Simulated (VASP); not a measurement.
# Tb3Si2F (P6/mmm) in VASP: a series of runs

Runs on Tb3Si2F. Level: PBE. Tasks: single point, relaxation of cell and atoms.

All numbers are computed with VASP 6.6.1; they aren't measurements. Logs are shortened: lines on timing, memory, paths and dates and some standing lists are left out, and cuts for length are marked.

### Step 1. The cell of the first run

It takes space group P6/mmm (No. 191, hexagonal). The conventional cell has a = 4.314 Å, b = 4.314 Å, c = 8.510 Å, α = 90.00°, β = 90.00°, γ = 120.00°. Tb (site symmetry 6mm) has 1 F at 1.53 Å within 2.0 Å. Within 3.3 Å of Tb (site symmetry 6/mmm) lie 6 Si at 2.49 Å and 2 Tb at 2.72 Å. Within 3.3 Å of Si (site symmetry -6m2) lie 3 Si at 2.49 Å and 3 Tb at 2.49 Å. Within 2.0 Å of F (site symmetry 6/mmm) lie 2 Tb at 1.53 Å.

The cell was generated, and may not be a known phase.

### Step 2. Single point, PBE

INCAR

```
PREC     = Accurate       # precision mode
ENCUT    = 600            # plane-wave cutoff, eV
EDIFF    = 1E-6           # SCF threshold, eV
ISMEAR   = 0              # smearing method
SIGMA    = 0.1            # smearing width, eV
LREAL    = F              # projectors in reciprocal space
LASPH    = T              # aspherical terms in the spheres
NELM     = 200            # most SCF steps
ALGO     = Normal         # electronic algorithm
ISIF     = 2              # what is computed and relaxed
LWAVE    = F              # write WAVECAR
LCHARG   = T              # write CHGCAR
GGA      = PE             # functional
LELF     = T              # ELF
LVHAR    = T            
NBANDS   = 30             # bands
GGA_COMPAT= F            
LMAXMIX  = 6              # l up to which the mixer works
```

KPOINTS

```
regular mesh
0
Gamma
  6 6 2
```

POSCAR

```
Tb3Si2F
1.0
    4.3137829300      0.0000000000      0.0000000000
   -2.1568914700      3.7358456000      0.0000000000
    0.0000000000      0.0000000000      8.5103934500
Tb Si F
3 2 1
Direct
    0.0000000000      0.0000000000      0.1798096300
    0.0000000000      0.0000000000      0.8201903700
    0.0000000000      0.0000000000      0.5000000000
    0.3333333300      0.6666666700      0.5000000000
    0.6666666700      0.3333333300      0.5000000000
    0.0000000000      0.0000000000      0.0000000000
```

Potentials or basis: VASP PAW PBE potentials, release 64 (Tb_3, Si, F), 4f in core.

Command:

```sh
$ cat potpaw_PBE.64/Tb_3/POTCAR potpaw_PBE.64/Si/POTCAR potpaw_PBE.64/F/POTCAR > POTCAR
$ mpirun -np 1 vasp_std > vasp.out
```

OUTCAR:

```text
PREC = Accurate
   ENCUT = 600
   EDIFF = 1E-6
   ISMEAR = 0
   LREAL = F
   LASPH = T
   NELM = 200
   ISIF = 2
   GGA = PE

 ion  position               nearest neighbor table
   1  0.000  0.000  0.180-   6 1.53   3 2.72   2 3.06
   2  0.000  0.000  0.820-   6 1.53   3 2.72   1 3.06
   3  0.000  0.000  0.500-   4 2.49   5 2.49   4 2.49   5 2.49   5 2.49   4 2.49   1 2.72   2 2.72

   4  0.333  0.667  0.500-   5 2.49   5 2.49   3 2.49   3 2.49   3 2.49   5 2.49
   5  0.667  0.333  0.500-   4 2.49   4 2.49   3 2.49   3 2.49   3 2.49   4 2.49
   6  0.000  0.000  0.000-   1 1.53   2 1.53

  LATTYP: Found a hexagonal cell.
 ALAT       =     4.3137829300
 C/A-ratio  =     1.9728376666

  Lattice vectors:

 A1 = (   4.3137829300,   0.0000000000,   0.0000000000)
 A2 = (  -2.1568914700,   3.7358456000,   0.0000000000)
 A3 = (   0.0000000000,   0.0000000000,   8.5103934500)

Analysis of symmetry for initial positions (statically):
=====================================================================
 Subroutine PRICEL returns:
 Original cell was already a primitive cell.

 Routine SETGRP: Setting up the symmetry group for a
 hexagonal supercell.

 Subroutine GETGRP returns: Found 24 space group operations
 (whereof 24 operations were pure point group operations)
 out of a pool of 24 trial point group operations.

The static configuration has the point symmetry D_6h.

Analysis of symmetry for dynamics (positions and initial velocities):
=====================================================================
 Subroutine PRICEL returns:
 Original cell was already a primitive cell.

 Routine SETGRP: Setting up the symmetry group for a
 hexagonal supercell.

 Subroutine GETGRP returns: Found 24 space group operations
 (whereof 24 operations were pure point group operations)
 out of a pool of 24 trial point group operations.

The dynamic configuration has the point symmetry D_6h.

 Subroutine INISYM returns: Found 24 space group operations
 (whereof 24 operations are pure point group operations),
 and found     1 'primitive' translations

----------------------------------------------------------------------------------------

                                     Primitive cell

  volume of cell :     137.1503

  direct lattice vectors                    reciprocal lattice vectors
     4.313782930  0.000000000  0.000000000     0.231815095  0.133838508  0.000000000
    -2.156891470  3.735845600  0.000000000     0.000000000  0.267677015  0.000000000
     0.000000000  0.000000000  8.510393450     0.000000000  0.000000000  0.117503381

  length of vectors
     4.313782930  4.313782929  8.510393450     0.267677015  0.267677015  0.117503381

  position of ions in fractional coordinates (direct lattice)
     0.000000000  0.000000000  0.179809630
     0.000000000  0.000000000  0.820190370
     0.000000000  0.000000000  0.500000000
     0.333333330  0.666666670  0.500000000
     0.666666670  0.333333330  0.500000000
     0.000000000  0.000000000  0.000000000

  ion indices of the primitive-cell ions
   primitive index   ion index
                 1           1
                 2           2
                 3           3
                 4           4
                 5           5
                 6           6

----------------------------------------------------------------------------------------

 KPOINTS: regular mesh

Automatic generation of k-mesh.
 Grid dimensions read from file:
 generate k-points for:    6    6    2

 Generating k-lattice:

  Cartesian coordinates                     Fractional coordinates (reciprocal lattice)
     0.038635849  0.022306418  0.000000000     0.166666667  0.000000000  0.000000000
     0.000000000  0.044612836  0.000000000     0.000000000  0.166666667  0.000000000
     0.000000000  0.000000000  0.058751690     0.000000000  0.000000000  0.500000000

  Length of vectors
     0.044612836  0.044612836  0.058751690

  Shift w.r.t. Gamma in fractional coordinates (k-lattice)
     0.000000000  0.000000000  0.000000000

 Subroutine IBZKPT returns following result:
 ===========================================

 Found     14 irreducible k-points:

 Following reciprocal coordinates:
            Coordinates               Weight
  0.000000  0.000000  0.000000      1.000000
  0.166667 -0.000000  0.000000      6.000000
  0.333333  0.000000  0.000000      6.000000
  0.500000  0.000000  0.000000      3.000000
  0.166667  0.166667  0.000000      6.000000
  0.333333  0.166667  0.000000     12.000000
  0.333333  0.333333  0.000000      2.000000
  0.000000  0.000000  0.500000      1.000000
  0.166667 -0.000000  0.500000      6.000000
  0.333333  0.000000  0.500000      6.000000
  0.500000  0.000000  0.500000      3.000000
  0.166667  0.166667  0.500000      6.000000
  0.333333  0.166667  0.500000     12.000000
  0.333333  0.333333  0.500000      2.000000
   k-points           NKPTS =     14   k-points in BZ     NKDIM =     14   number of bands    NBANDS=     30
   number of dos      NEDOS =    301   number of ions     NIONS =      6
   total plane-waves  NPLWV =  90720
   dimension x,y,z NGX =    36 NGY =   36 NGZ =   70
   dimension x,y,z NGXF=    72 NGYF=   72 NGZF=  140
   ions per type =               3   2   1
   NGX,Y,Z   is equivalent  to a cutoff of  13.87, 13.87, 13.67 a.u.
   NGXF,Y,Z  is equivalent  to a cutoff of  27.75, 27.75, 27.35 a.u.
 SYSTEM =  unknown system
   PREC   = accura    normal or accurate (medium, high low for compatibility)
   ISTART =      0    job   : 0-new  1-cont  2-samecut
   ICHARG =      2    charge: 1-file 2-atom 10-const
   ISPIN  =      1    spin polarized calculation?
   LNONCOLLINEAR =      F non collinear calculations
   LSORBIT =      F    spin-orbit coupling
   LASPH  =      T    aspherical Exc in radial PAW
   ENCUT  =  600.0 eV  44.10 Ry    6.64 a.u.   8.62  8.62 17.00*2*pi/ulx,y,z
   NELM   =    200;   NELMIN=  2; NELMDL= -5     # of ELM steps
   EDIFF  = 0.1E-05   stopping-criterion for ELM
   LREAL  =      F    real-space projection
   EDIFFG = 0.1E-04   stopping-criterion for IOM
   NSW    =      0    number of steps for IOM
   IBRION =     -1    ionic relax: 0-MD 1-quasi-New 2-CG
   NFREE  =      0    steps in history (QN), initial steepest desc. (CG)
   ISIF   =      2    stress and relaxation
   ISYM   =      2    0-nonsym 1-usesym 2-fastsym
   POTIM  = 0.5000    time-step for ionic-motion
   TEBEG  =    0.0;   TEEND  =   0.0 temperature during run
   PSTRESS=    0.0 pullay stress
   NELECT =      42.0000    total number of electrons
   NUPDOWN=      -1.0000    fix difference up-down
   EMIN   =  10.00;   EMAX   =-10.00  energy-range for DOS
   EFERMI =   0.00;   METHOD = LEGACY
   ISMEAR =     0;   SIGMA  =   0.10  broadening in eV -4-tet -1-fermi 0-gaus
   EFERMI_NEDOS =   21; number of points for ismear=-14 and -15
   IALGO  =     38    algorithm
   IMIX   =      4    mixing-type and parameters
     AMIX     =   0.40;   BMIX     =  1.00
     AMIX_MAG =   1.60;   BMIX_MAG =  1.00
  volume/ion in A,a.u.               =      22.86       154.26
  Fermi-wavevector in a.u.,A,eV,Ry     =   1.103466  2.085248 16.566962  1.217637
  Thomas-Fermi vector in A             =   2.239925
   LORBIT       =      0    0 simple, 1 ext, 2 COOP (PROOUT), +10 PAW based schemes
   GGA     = PE    functional components
   LHFCALC =     F    Hartree Fock is set to
   AEXX    =    0.0000 exact exchange contribution
   IVDW    =     0    specifies the selected vdW correction
   LEPSILON=     F    determine dielectric tensor
   LRPA    =     F    only Hartree local field effects (RPA)
 non-spin polarized calculation
 Gauss-broadening in eV      SIGMA  =   0.10
  energy-cutoff  :      600.00
  volume of cell :      137.15
 maximum number of plane-waves:      4604
 NGX is ok and might be reduce to    36

 number of electron      41.9999994 magnetization

 Free energy of the ion-electron system (eV)
  ---------------------------------------------------
  ext. energy  EPLUGINS =         0.00000000
  ---------------------------------------------------
  free energy    TOTEN  =        -6.82817809 eV

  energy without entropy =       -6.78670764  energy(sigma->0) =       -6.80744286

 E-fermi :   4.7689     XC(G=0):  -9.7057

 val. band max:        4.7625401787   @ k =   0.1667   0.1667   0.5000
 cond. band min:       4.7956534886   @ k =   0.3333   0.0000   0.0000
 fundamental gap:      0.0331133099
 Fermi energy:         4.7689287607

 k-point     1 :       0.0000    0.0000    0.0000
  band No.  band energies     occupation
      1     -32.5233      2.00000
      2     -23.5333      2.00000
      3     -19.3485      2.00000
      4     -19.3485      2.00000
      5     -18.7596      2.00000
      6     -18.7596      2.00000
[... 22 lines left out ...]
     29       7.6673      0.00000
     30       7.9220      0.00000

 k-point     2 :       0.1667   -0.0000    0.0000
  band No.  band energies     occupation
      1     -32.5228      2.00000
      2     -23.5323      2.00000
      3     -19.3679      2.00000
      4     -19.3533      2.00000
      5     -18.7770      2.00000
      6     -18.7640      2.00000
[... 22 lines left out ...]
     29       7.2770      0.00000
     30       8.0365      0.00000

 k-point     3 :       0.3333    0.0000    0.0000
  band No.  band energies     occupation
      1     -32.5218      2.00000
      2     -23.5301      2.00000
      3     -19.4064      2.00000
      4     -19.3628      2.00000
      5     -18.8115      2.00000
      6     -18.7726      2.00000
[... 22 lines left out ...]
     29       7.4181      0.00000
     30       7.4416      0.00000

 k-point     4 :       0.5000    0.0000    0.0000
  band No.  band energies     occupation
      1     -32.5213      2.00000
      2     -23.5291      2.00000
      3     -19.4256      2.00000
      4     -19.3675      2.00000
      5     -18.8286      2.00000
      6     -18.7770      2.00000
[... 22 lines left out ...]
     29       7.6177      0.00000
     30       8.0708      0.00000

 k-point     5 :       0.1667    0.1667    0.0000
  band No.  band energies     occupation
      1     -32.5220      2.00000
      2     -23.5307      2.00000
      3     -19.3932      2.00000
      4     -19.3640      2.00000
      5     -18.7997      2.00000
      6     -18.7737      2.00000
[... 22 lines left out ...]
     29       7.3402      0.00000
     30       7.5574      0.00000
[... 196 lines left out ...]
     29       7.4760      0.00000
     30       7.7409      0.00000

 k-point    12 :       0.1667    0.1667    0.5000
  band No.  band energies     occupation
      1     -32.5270      2.00000
      2     -23.4529      2.00000
      3     -19.3829      2.00000
      4     -19.3550      2.00000
      5     -18.8193      2.00000
      6     -18.7904      2.00000
[... 22 lines left out ...]
     29       7.4778      0.00000
     30       7.6970      0.00000

 k-point    13 :       0.3333    0.1667    0.5000
  band No.  band energies     occupation
      1     -32.5263      2.00000
      2     -23.4514      2.00000
      3     -19.4045      2.00000
      4     -19.3679      2.00000
      5     -18.8418      2.00000
      6     -18.8036      2.00000
[... 22 lines left out ...]
     29       7.5112      0.00000
     30       7.5794      0.00000

 k-point    14 :       0.3333    0.3333    0.5000
  band No.  band energies     occupation
      1     -32.5260      2.00000
      2     -23.4510      2.00000
      3     -19.3920      2.00000
      4     -19.3920      2.00000
      5     -18.8286      2.00000
      6     -18.8286      2.00000
[... 22 lines left out ...]
     29       8.3831      0.00000
     30       8.6911      0.00000

------------------------ aborting loop because EDIFF is reached ----------------------------------------

  FORCE on cell =-STRESS in cart. coord.  units (eV):
  Direction    XX          YY          ZZ          XY          YZ          ZX
  --------------------------------------------------------------------------------------
  -------------------------------------------------------------------------------------
  Total       13.9724159     13.9724159    166.6283045     -0.0000000      0.0000000     -0.0000000
  in kB      163.2244603    163.2244600   1946.5363245     -0.0000002      0.0000000     -0.0000000
  external PRESSURE =     757.6617483 kB  Pullay stress =       0.0000000 kB

 VOLUME and BASIS-vectors are now :
 -----------------------------------------------------------------------------
  energy-cutoff  :      600.00
  volume of cell :      137.15
      direct lattice vectors                 reciprocal lattice vectors
     4.313782930  0.000000000  0.000000000     0.231815095  0.133838508  0.000000000
    -2.156891470  3.735845600  0.000000000     0.000000000  0.267677015  0.000000000
     0.000000000  0.000000000  8.510393450     0.000000000  0.000000000  0.117503381

 POSITION                                       TOTAL-FORCE (eV/Angst)
 -----------------------------------------------------------------------------------
      0.00000      0.00000      1.53025         0.000000      0.000000     52.368424
      0.00000      0.00000      6.98014         0.000000     -0.000000    -52.368424
      0.00000      0.00000      4.25520         0.000000     -0.000000      0.000000
     -0.00000      2.49056      4.25520         0.000000      0.000000      0.000000
      2.15689      1.24528      4.25520        -0.000000     -0.000000     -0.000000
      0.00000      0.00000      0.00000         0.000000     -0.000000      0.000000
 -----------------------------------------------------------------------------------
    total drift:                               -0.000000      0.000000      0.000000

  FREE ENERGIE OF THE ION-ELECTRON SYSTEM (eV)
  ---------------------------------------------------
  free  energy   TOTEN  =        -6.8281780864 eV

  energy  without entropy=       -6.7867076424  energy(sigma->0) =       -6.80744286
```

Run time: 40 s. Hardware: 1 thread of Intel Xeon 6975P-C (Granite Rapids), shared host; peak memory 0.32 GiB.

Results:

```
Free energy            : -6.8282 eV
Pressure               : 75.8 GPa
Largest force          : 52.368 eV/Å
Band gap on the k mesh : zero (bands 21 and 22 overlap by 0.72 eV)
```

Forces in eV/Å, atoms in the order of the input:
```
Tb    0.000   0.000  52.368
Tb    0.000   0.000 -52.368
Tb    0.000   0.000   0.000
Si    0.000   0.000   0.000
Si    0.000   0.000   0.000
F     0.000   0.000   0.000
```

Stress tensor (GPa, compression positive):
```
 16.32   0.00   0.00
  0.00  16.32   0.00
  0.00   0.00 194.65
```

Caveat: the k points lie up to 0.37 Å⁻¹ apart, too coarse for converged energies and pressures of a metal; spin-orbit coupling is left out, which moves the levels of the heavy elements; the 4f electrons are frozen in the core, so they carry no moment and show no levels; the run has no spin polarisation; forces of over 1 eV/Å act on the atoms, so gaps and moduli don't describe the material at rest.

### Step 3. Single point, PBE

This run uses another cell than the first one, of 34.64 Å³/atom.

INCAR

```
SYSTEM = Tb3Si2F
ALGO     = Normal         ! electronic algorithm
EDIFF    = 1E-6           ! SCF threshold, eV
ENCUT    = 600            ! plane-wave cutoff, eV
GGA      = PE             ! functional
GGA_COMPAT= .False.      
ISIF     = 2              ! what is computed and relaxed
ISMEAR   = 0              ! smearing method
LASPH    = .True.         ! aspherical terms in the spheres
LCHARG   = .True.         ! write CHGCAR
LELF     = .True.         ! ELF
LMAXMIX  = 6              ! l up to which the mixer works
LREAL    = .False.        ! projectors in reciprocal space
LVHAR    = .True.       
LWAVE    = .False.        ! write WAVECAR
NBANDS   = 30             ! bands
NELM     = 200            ! most SCF steps
PREC     = Accurate       ! precision mode
SIGMA    = 0.1            ! smearing width, eV
```

KPOINTS

```
k-points
0
Gamma
  6 6 2
  0 0 0
```

POSCAR

```
Tb3Si2F
1.0
    4.7107425029      0.0000000032      0.0000000000
   -2.3553712542      4.0796226766      0.0000000000
    0.0000000000      0.0000000000     10.8153798826
Tb Si F
3 2 1
Direct
    0.0000000000      0.0000000000      0.1981151080
    0.0000000000      0.0000000000      0.8018848920
    0.0000000000      0.0000000000      0.5000000000
    0.3333333333      0.6666666667      0.5000000000
    0.6666666667      0.3333333333      0.5000000000
    0.0000000000      0.0000000000      0.0000000000
```

Potentials or basis: VASP PAW PBE potentials, release 64 (Tb_3, Si, F), 4f in core.

Command:

```sh
$ cat potpaw_PBE.64/Tb_3/POTCAR potpaw_PBE.64/Si/POTCAR potpaw_PBE.64/F/POTCAR > POTCAR
$ mpirun -np 1 vasp_std > vasp.out
```

Run time: 78 s. Hardware: 1 thread of Intel Xeon 6975P-C (Granite Rapids), shared host; peak memory 0.42 GiB.

It converged, with:

| Quantity | Value |
| --- | --- |
| Free energy | -26.3388 eV |
| Pressure | 0.6 GPa |
| Largest force | 0.164 eV/Å |
| Band gap on the k mesh | zero (bands 21 and 22 overlap by 0.17 eV) |

Forces on the atoms (eV/Å):
```
Tb   0.000  0.000  0.164
Tb   0.000  0.000 -0.164
Tb   0.000  0.000  0.000
Si   0.000  0.000  0.000
Si   0.000  0.000  0.000
F    0.000  0.000  0.000
```

Stress tensor (GPa, compression positive):
```
0.38 0.00 0.00
0.00 0.38 0.00
0.00 0.00 0.93
```

Levels at points of the mesh, in eV from the Fermi level:
| k point | band 19 | band 20 | band 21 | band 22 | band 23 | band 24 |
| --- | --- | --- | --- | --- | --- | --- |
| (0.00, 0.00, 0.00) | -2.66 | -0.88 | -0.50 | 0.60 | 0.60 | 0.74 |
| (0.50, 0.00, 0.00) | -1.33 | -0.94 | -0.06 | 0.07 | 0.08 | 0.53 |
| (0.00, 0.00, 0.50) | -2.23 | -1.49 | -0.03 | 0.66 | 0.66 | 0.80 |
| (0.50, 0.00, 0.50) | -1.47 | -0.65 | 0.08 | 0.20 | 0.30 | 0.38 |

Caveat: spin-orbit coupling is left out, which moves the levels of the heavy elements; the 4f electrons are frozen in the core, so they carry no moment and show no levels; the run has no spin polarisation.

(Continued in part 2 of 2.)

The gap in the log of VASP goes by the Fermi energy; the results here count the filled bands.